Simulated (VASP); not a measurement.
# Nd3BeCl in VASP: a series of runs

The runs below take Nd3BeCl through single point, with PBE.

Everything below comes from runs of VASP 6.6.1. Logs are shortened: lines on timing, memory, paths and dates and some standing lists are left out, and cuts for length are marked.

### 1 The cell of the first run

The structure is tetragonal, space group P4mm (No. 99). Conventional cell: a = 5.657 Å, b = 5.657 Å, c = 5.527 Å, α = 90.00°, β = 90.00°, γ = 90.00°. Within 3.7 Å of Nd (site symmetry 2mm) lie 2 Be at 2.83 Å and 2 Cl at 2.83 Å. Nd (site symmetry 4mm) has 2 Be at 2.76 to 2.77 Å within 3.6 Å. Within 3.6 Å of Be (site symmetry 4mm) lie 6 Nd at 2.76 to 2.83 Å. Within 3.7 Å of Cl (site symmetry 4mm) lie 4 Nd at 2.83 Å.

The cell was generated, and may not be a known phase.

### 2 Single point, PBE

INCAR

```
SYSTEM = Nd3BeCl
  PREC = Accurate
  ENCUT = 600
  EDIFF = 1E-6
  ISMEAR = 0
  SIGMA = 0.1
  LREAL = .False.
  LASPH = .True.
  NELM = 200
  ALGO = Normal
  ISIF = 2
  LWAVE = .False.
  LCHARG = .True.
  GGA = PE
  LELF = .True.
  LVHAR = .True.
  NBANDS = 29
  GGA_COMPAT = .False.
  LMAXMIX = 6
```

KPOINTS

```
regular mesh
0
Gamma
  4 4 4
  0 0 0
```

POSCAR

```
Nd3BeCl
1.0
    5.6571824792      0.0000000000      0.0000000000
    0.0000000000      5.6571824792      0.0000000000
    0.0000000000      0.0000000000      5.5273469448
Nd Be Cl
3 1 1
Direct
    0.5000000000      0.0000000000      0.3108839151
    0.0000000000      0.5000000000      0.3108839151
    0.5000000000      0.5000000000      0.8108649296
    0.5000000000      0.5000000000      0.3111579265
    0.0000000000      0.0000000000      0.3077167337
```

Potentials or basis: VASP PAW PBE potentials, release 64 (Nd_3, Be, Cl), 4f in core.

On the command line:

```console
cat potpaw_PBE.64/Nd_3/POTCAR potpaw_PBE.64/Be/POTCAR potpaw_PBE.64/Cl/POTCAR > POTCAR
mpirun -np 1 vasp_std > vasp.out
```

OUTCAR:

```text
SYSTEM = Nd3BeCl
   PREC = Accurate
   ENCUT = 600
   EDIFF = 1E-6
   ISMEAR = 0
   LREAL = .False.
   LASPH = .True.
   NELM = 200
   ISIF = 2
   GGA = PE

 ion  position               nearest neighbor table
   1  0.500  0.000  0.311-   4 2.83   4 2.83   5 2.83   5 2.83
   2  0.000  0.500  0.311-   4 2.83   4 2.83   5 2.83   5 2.83
   3  0.500  0.500  0.811-   4 2.76   4 2.77
   4  0.500  0.500  0.311-   3 2.76   3 2.77   1 2.83   2 2.83   1 2.83   2 2.83
   5  0.000  0.000  0.308-   1 2.83   2 2.83   2 2.83   1 2.83

  LATTYP: Found a simple tetragonal cell.
 ALAT       =     5.6571824792
 C/A-ratio  =     0.9770494350

  Lattice vectors:

 A1 = (   5.6571824792,   0.0000000000,   0.0000000000)
 A2 = (   0.0000000000,   5.6571824792,   0.0000000000)
 A3 = (   0.0000000000,   0.0000000000,   5.5273469448)

Analysis of symmetry for initial positions (statically):
=====================================================================
 Subroutine PRICEL returns:
 Original cell was already a primitive cell.

 Routine SETGRP: Setting up the symmetry group for a
 simple tetragonal supercell.

 Subroutine GETGRP returns: Found  8 space group operations
 (whereof  8 operations were pure point group operations)
 out of a pool of 16 trial point group operations.

The static configuration has the point symmetry C_4v.

Analysis of symmetry for dynamics (positions and initial velocities):
=====================================================================
 Subroutine PRICEL returns:
 Original cell was already a primitive cell.

 Routine SETGRP: Setting up the symmetry group for a
 simple tetragonal supercell.

 Subroutine GETGRP returns: Found  8 space group operations
 (whereof  8 operations were pure point group operations)
 out of a pool of 16 trial point group operations.

The dynamic configuration has the point symmetry C_4v.

 Subroutine INISYM returns: Found  8 space group operations
 (whereof  8 operations are pure point group operations),
 and found     1 'primitive' translations

----------------------------------------------------------------------------------------

                                     Primitive cell

  volume of cell :     176.8956

[... 83 lines left out ...]
   LSORBIT =      F    spin-orbit coupling
   LASPH  =      T    aspherical Exc in radial PAW
   ENCUT  =  600.0 eV  44.10 Ry    6.64 a.u.  11.30 11.30 11.04*2*pi/ulx,y,z
   NELM   =    200;   NELMIN=  2; NELMDL= -5     # of ELM steps
   EDIFF  = 0.1E-05   stopping-criterion for ELM
   LREAL  =      F    real-space projection
   EDIFFG = 0.1E-04   stopping-criterion for IOM
   NSW    =      0    number of steps for IOM
   IBRION =     -1    ionic relax: 0-MD 1-quasi-New 2-CG
   NFREE  =      0    steps in history (QN), initial steepest desc. (CG)
   ISIF   =      2    stress and relaxation
   ISYM   =      2    0-nonsym 1-usesym 2-fastsym
   POTIM  = 0.5000    time-step for ionic-motion
   TEBEG  =    0.0;   TEEND  =   0.0 temperature during run
   PSTRESS=    0.0 pullay stress
   NELECT =      42.0000    total number of electrons
   NUPDOWN=      -1.0000    fix difference up-down
   EMIN   =  10.00;   EMAX   =-10.00  energy-range for DOS
   EFERMI =   0.00;   METHOD = LEGACY
   ISMEAR =     0;   SIGMA  =   0.10  broadening in eV -4-tet -1-fermi 0-gaus
   EFERMI_NEDOS =   21; number of points for ismear=-14 and -15
   IALGO  =     38    algorithm
   IMIX   =      4    mixing-type and parameters
     AMIX     =   0.40;   BMIX     =  1.00
     AMIX_MAG =   1.60;   BMIX_MAG =  1.00
  volume/ion in A,a.u.               =      35.38       238.75
  Fermi-wavevector in a.u.,A,eV,Ry     =   1.013722  1.915657 13.981788  1.027632
  Thomas-Fermi vector in A             =   2.146908
   LORBIT       =      0    0 simple, 1 ext, 2 COOP (PROOUT), +10 PAW based schemes
   GGA     = PE    functional components
   LHFCALC =     F    Hartree Fock is set to
   AEXX    =    0.0000 exact exchange contribution
   IVDW    =     0    specifies the selected vdW correction
   LEPSILON=     F    determine dielectric tensor
   LRPA    =     F    only Hartree local field effects (RPA)
 non-spin polarized calculation
 Gauss-broadening in eV      SIGMA  =   0.10
  energy-cutoff  :      600.00
  volume of cell :      176.90
 maximum number of plane-waves:      5948
 NGX is ok and might be reduce to    48

 number of electron      42.0000001 magnetization

 Free energy of the ion-electron system (eV)
  ---------------------------------------------------
  ext. energy  EPLUGINS =         0.00000000
  ---------------------------------------------------
  free energy    TOTEN  =       -20.70057346 eV

  energy without entropy =      -20.67148317  energy(sigma->0) =      -20.68602831

 E-fermi :   2.4769     XC(G=0):  -8.3206

 val. band max:        2.4605056572   @ k =   0.2500   0.0000   0.5000
 cond. band min:       2.4916520553   @ k =   0.5000   0.0000   0.0000
 fundamental gap:      0.0311463980
 Fermi energy:         2.4769072632

 k-point     1 :       0.0000    0.0000    0.0000
  band No.  band energies     occupation
      1     -35.9140      2.00000
      2     -35.8045      2.00000
      3     -35.7781      2.00000
      4     -17.2367      2.00000
      5     -17.2367      2.00000
      6     -17.1389      2.00000
[... 565 lines left out ...]
     28       5.1636      0.00000
     29       5.9185      0.00000

------------------------ aborting loop because EDIFF is reached ----------------------------------------

  FORCE on cell =-STRESS in cart. coord.  units (eV):
  Direction    XX          YY          ZZ          XY          YZ          ZX
  --------------------------------------------------------------------------------------
  -------------------------------------------------------------------------------------
  Total        0.1049583      0.1049583      0.1263048      0.0000000      0.0000000      0.0000000
  in kB        0.9506276      0.9506276      1.1439665      0.0000000      0.0000000      0.0000000
  external PRESSURE =       1.0150739 kB  Pullay stress =       0.0000000 kB

 VOLUME and BASIS-vectors are now :
 -----------------------------------------------------------------------------
  energy-cutoff  :      600.00
  volume of cell :      176.90
      direct lattice vectors                 reciprocal lattice vectors
     5.657182479  0.000000000  0.000000000     0.176766439  0.000000000  0.000000000
     0.000000000  5.657182479  0.000000000     0.000000000  0.176766439  0.000000000
     0.000000000  0.000000000  5.527346945     0.000000000  0.000000000  0.180918623

 POSITION                                       TOTAL-FORCE (eV/Angst)
 -----------------------------------------------------------------------------------
      2.82859      0.00000      1.71836         0.000000     -0.000000     -0.003005
      0.00000      2.82859      1.71836         0.000000     -0.000000     -0.003005
      2.82859      2.82859      4.48193         0.000000      0.000000      0.001102
      2.82859      2.82859      1.71988         0.000000     -0.000000     -0.000467
      0.00000      0.00000      1.70086         0.000000     -0.000000      0.005375
 -----------------------------------------------------------------------------------
    total drift:                                0.000000      0.000000     -0.000039

  FREE ENERGIE OF THE ION-ELECTRON SYSTEM (eV)
  ---------------------------------------------------
  free  energy   TOTEN  =       -20.7005734584 eV

  energy  without entropy=      -20.6714831697  energy(sigma->0) =      -20.68602831
```

OSZICAR:

```text
N       E                     dE             d eps       ncg     rms          rms(c)
DAV:   1     0.380279869132E+03    0.38028E+03   -0.20440E+04  1044   0.143E+03
DAV:   2     0.601773376964E+01   -0.37426E+03   -0.36526E+03  1206   0.344E+02
DAV:   3    -0.216408156629E+02   -0.27659E+02   -0.27237E+02  1513   0.797E+01
DAV:   4    -0.241053792971E+02   -0.24646E+01   -0.24515E+01  1816   0.211E+01
DAV:   5    -0.241552559939E+02   -0.49877E-01   -0.49863E-01  1510   0.287E+00    0.954E+00
DAV:   6    -0.207954833240E+02    0.33598E+01   -0.12944E+01  1216   0.858E+00    0.471E+00
DAV:   7    -0.207225331463E+02    0.72950E-01   -0.11478E+00  1499   0.356E+00    0.205E+00
DAV:   8    -0.207015333779E+02    0.21000E-01   -0.17009E-01  1405   0.154E+00    0.533E-01
DAV:   9    -0.206998272452E+02    0.17061E-02   -0.26504E-02  1467   0.493E-01    0.191E-01
DAV:  10    -0.207004646963E+02   -0.63745E-03   -0.31156E-03  1366   0.248E-01    0.496E-02
DAV:  11    -0.207005315432E+02   -0.66847E-04   -0.21429E-04  1563   0.650E-02    0.412E-02
DAV:  12    -0.207005696138E+02   -0.38071E-04   -0.21174E-04  1219   0.730E-02    0.961E-03
DAV:  13    -0.207005728734E+02   -0.32596E-05   -0.16053E-05  1603   0.150E-02    0.804E-03
DAV:  14    -0.207005739924E+02   -0.11190E-05   -0.32106E-06  1027   0.850E-03    0.248E-03
DAV:  15    -0.207005734584E+02    0.53402E-06   -0.19170E-06  1043   0.653E-03
   1 F= -.20700573E+02 E0= -.20686028E+02  d E =-.290903E-01
```

Run time: 50 s. Hardware: 1 thread of Intel Xeon 6975P-C (Granite Rapids), shared host; peak memory 0.38 GiB.

What came out:

```yaml
Free_energy: -20.7006 eV
Pressure: 0.1 GPa
Largest_force: 0.005 eV/Å
Band_gap_on_the_k_mesh: zero (bands 21 and 22 overlap by 0.78 eV)
```

Forces on the atoms (eV/Å):
```
Nd   0.000  0.000 -0.003
Nd   0.000  0.000 -0.003
Nd   0.000  0.000  0.001
Be   0.000  0.000  0.000
Cl   0.000  0.000  0.005
```

Caveat: spin-orbit coupling is left out, which moves the levels of the heavy elements; the 4f electrons are frozen in the core, so they carry no moment and show no levels; the run has no spin polarisation. Spin polarisation is off, so any magnetic state and its effect on volume and gap are missing.

### 3 Single point, PBE

This run uses another cell than the first one, of 35.29 Å³/atom.

INCAR

```
PREC = Accurate
ENCUT = 600
EDIFF = 1E-6
ISMEAR = 0
SIGMA = 0.1
LREAL = False
LASPH = True
NELM = 200
ALGO = Normal
ISIF = 2
LWAVE = False
LCHARG = False
GGA = PE
NBANDS = 29
GGA_COMPAT = False
LMAXMIX = 6
```

KPOINTS

```
Automatic mesh
0
Gamma
  8 8 8
```

POSCAR

```
Nd3BeCl
1.0
    5.6528731531      0.0000000000      0.0000000000
    0.0000000000      5.6528731531      0.0000000000
    0.0000000000      0.0000000000      5.5211821275
Nd Be Cl
3 1 1
Direct
    0.5000000000      0.0000000000      0.0000000000
    0.0000000000      0.5000000000      0.0000000000
    0.5000000000      0.5000000000      0.5000000000
    0.5000000000      0.5000000000      0.0000000000
    0.0000000000      0.0000000000      0.0000000000
```

Potentials or basis: VASP PAW PBE potentials, release 64 (Nd_3, Be, Cl), 4f in core.

On the command line:

```console
cat potpaw_PBE.64/Nd_3/POTCAR potpaw_PBE.64/Be/POTCAR potpaw_PBE.64/Cl/POTCAR > POTCAR
mpirun -np 1 vasp_std > vasp.out
```

OUTCAR:

```text
PREC = Accurate
   ENCUT = 600
   EDIFF = 1E-6
   ISMEAR = 0
   LREAL = False
   LASPH = True
   NELM = 200
   ISIF = 2
   GGA = PE

 ion  position               nearest neighbor table
   1  0.500  0.000  0.000-   4 2.83   5 2.83   4 2.83   5 2.83
   2  0.000  0.500  0.000-   4 2.83   5 2.83   5 2.83   4 2.83
   3  0.500  0.500  0.500-   4 2.76   4 2.76
   4  0.500  0.500  0.000-   3 2.76   3 2.76   1 2.83   2 2.83   1 2.83   2 2.83
   5  0.000  0.000  0.000-   1 2.83   2 2.83   2 2.83   1 2.83

  LATTYP: Found a simple tetragonal cell.
 ALAT       =     5.6528731531
 C/A-ratio  =     0.9767037006

  Lattice vectors:

 A1 = (   5.6528731531,   0.0000000000,   0.0000000000)
 A2 = (   0.0000000000,   5.6528731531,   0.0000000000)
 A3 = (   0.0000000000,   0.0000000000,   5.5211821275)

Analysis of symmetry for initial positions (statically):
=====================================================================
 Subroutine PRICEL returns:
 Original cell was already a primitive cell.

 Routine SETGRP: Setting up the symmetry group for a
 simple tetragonal supercell.

[... 172 lines left out ...]

 E-fermi :   2.4672     XC(G=0):  -8.3312

 val. band max:        2.4665865758   @ k =   0.5000   0.2500   0.1250
 cond. band min:       2.4782317935   @ k =   0.2500   0.0000   0.5000
 fundamental gap:      0.0116452177
 Fermi energy:         2.4672265042

 k-point     1 :       0.0000    0.0000    0.0000
  band No.  band energies     occupation
      1     -35.8756      2.00000
      2     -35.7935      2.00000
      3     -35.7688      2.00000
      4     -17.2237      2.00000
      5     -17.2237      2.00000
      6     -17.1241      2.00000
[... 757 lines left out ...]
     28       5.1537      0.00000
     29       5.3715      0.00000

 [... further k-points ...]

------------------------ aborting loop because EDIFF is reached ----------------------------------------

  FORCE on cell =-STRESS in cart. coord.  units (eV):
  Direction    XX          YY          ZZ          XY          YZ          ZX
  --------------------------------------------------------------------------------------
  -------------------------------------------------------------------------------------
  Total        0.1573191      0.1573191      0.1064161      0.0000000     -0.0000000      0.0000000
  in kB        1.4286360      1.4286360      0.9663792      0.0000000     -0.0000000      0.0000000
  external PRESSURE =       1.2745504 kB  Pullay stress =       0.0000000 kB

 VOLUME and BASIS-vectors are now :
 -----------------------------------------------------------------------------
  energy-cutoff  :      600.00
  volume of cell :      176.43
      direct lattice vectors                 reciprocal lattice vectors
     5.652873153  0.000000000  0.000000000     0.176901192  0.000000000  0.000000000
     0.000000000  5.652873153  0.000000000     0.000000000  0.176901192  0.000000000
     0.000000000  0.000000000  5.521182128     0.000000000  0.000000000  0.181120633

 POSITION                                       TOTAL-FORCE (eV/Angst)
 -----------------------------------------------------------------------------------
      2.82644      0.00000      0.00000         0.000000      0.000000      0.000000
      0.00000      2.82644      0.00000         0.000000      0.000000      0.000000
      2.82644      2.82644      2.76059         0.000000      0.000000      0.000000
      2.82644      2.82644      0.00000         0.000000      0.000000      0.000000
      0.00000      0.00000      0.00000         0.000000      0.000000      0.000000
 -----------------------------------------------------------------------------------
    total drift:                                0.000000      0.000000      0.000000

  FREE ENERGIE OF THE ION-ELECTRON SYSTEM (eV)
  ---------------------------------------------------
  free  energy   TOTEN  =       -20.7039893855 eV

  energy  without entropy=      -20.6767310942  energy(sigma->0) =      -20.69036024
```

Run time: 4.1 min. Hardware: 1 thread of Intel Xeon 6975P-C (Granite Rapids), shared host; peak memory 0.61 GiB.

Results:

| Quantity | Value |
| --- | --- |
| Free energy | -20.7040 eV |
| Pressure | 0.1 GPa |
| Band gap on the k mesh | zero (bands 21 and 22 overlap by 0.78 eV) |

Caveat: spin-orbit coupling is left out, which moves the levels of the heavy elements; the 4f electrons are frozen in the core, so they carry no moment and show no levels; the run has no spin polarisation. With open d or f shells a metallic result of PBE can be an artefact of self-interaction; +U or a hybrid may open a gap.

The gap in the log of VASP goes by the Fermi energy; the results here count the filled bands.